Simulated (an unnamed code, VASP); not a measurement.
# Ga3SbP2: VASP beside the unnamed code

```xyz
6
Lattice="-2.0066 2.0066 8.5247 2.0066 -2.0066 8.5247 2.0066 2.0066 -8.5247" Properties=species:S:1:pos:R:3 pbc="T T T"
P     0.0000    0.0000    2.9449
P     0.0000    0.0000   14.1046
Ga    0.0000    2.0066    4.2624
Ga    2.0066    0.0000    6.8958
Ga    2.0066    0.0000    1.6289
Sb    0.0000    0.0000    8.5247
```

Alike in both runs: task single point; functional PBE; k mesh 10 × 10 × 10; occupations fermi-dirac, width 0.02 eV; no spin polarisation.

```csv
,VASP,unnamed code
version,VASP 6.6.1,unnamed code
potentials or method,"VASP PAW PBE potentials, release 64 (P, Ga_d, Sb_d_GW)","plane waves, PAW"
plane-wave cutoff (eV),500,420
valence electrons in the cell,64,64
```

```tsv
	VASP	unnamed code	unnamed code less VASP
pressure (GPa)	2.3	2.2	-0.04
rms of the force components (eV/Å)	0.021	0.020	-0.0010
```

Spin-orbit coupling is off throughout.

Cost of the runs:

- unnamed code: 28 s of wall time on 4 threads of an Arm Neoverse V1, started by `dft run input.yaml --threads 4 --pin off --max-ram 6451MiB --backend cpu --events-out ev --progress --plain --runs-dir out`.

Each run was timed once on a host shared with other jobs, which can slow it. A time includes anything else that the run computed. The unnamed code was a development build.
